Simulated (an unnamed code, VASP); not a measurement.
## MnO in VASP and in the unnamed code

```
Mn O
1.0
     0.00000    2.38865    2.22200
     2.22200    0.00000    2.22200
     2.22200    2.38865    0.00000
Mn O
1 1
Cartesian
  0.0000 0.0000 0.0000
  2.2220 2.3887 2.2220
```

Change from the starting cell: strain +0.0750 x Voigt [0, 1, 0, 0, 0, 0], atoms carried along.

Alike in both runs: task single point; functional PBE; k mesh 18 × 18 × 18; occupations gaussian, width 0.15 eV; collinear spin.

|  | VASP | unnamed code |
| --- | --- | --- |
| version | VASP 6.6.1 | unnamed code |
| potentials or method | VASP PAW PBE potentials, release 64 (Mn_pv, O) | scalar-relativistic, plane waves, PAW |
| plane-wave cutoff (eV) | 600 | 420 |
| valence electrons in the cell | 19 | 21 |

The unnamed code gave:

- gap on the k mesh at the Fermi level (eV): none
- pressure (GPa): -7.2
- traceless stress, the component that is largest in VASP (GPa): 0.53
- net moment per atom (μB): 2.43
- size of the moment on the site where the two differ most (μB): 4.11

What did VASP give for the same quantities?

gap on the k mesh at the Fermi level (eV): none; pressure (GPa): -7.3; traceless stress, the component that is largest in VASP (GPa): 0.34; net moment per atom (μB): 2.43; size of the moment on the site where the two differ most (μB): 4.40.

Site moments also hang on the region over which each program counts them. A gap of «none» marks a metal or a gap that the smearing closes. The functional is the same, so the differences come from potentials, cutoffs and numerics. VASP's potentials hold 19 valence electrons a cell and the unnamed code's 21, so a difference there can come from the potentials and not from the codes.
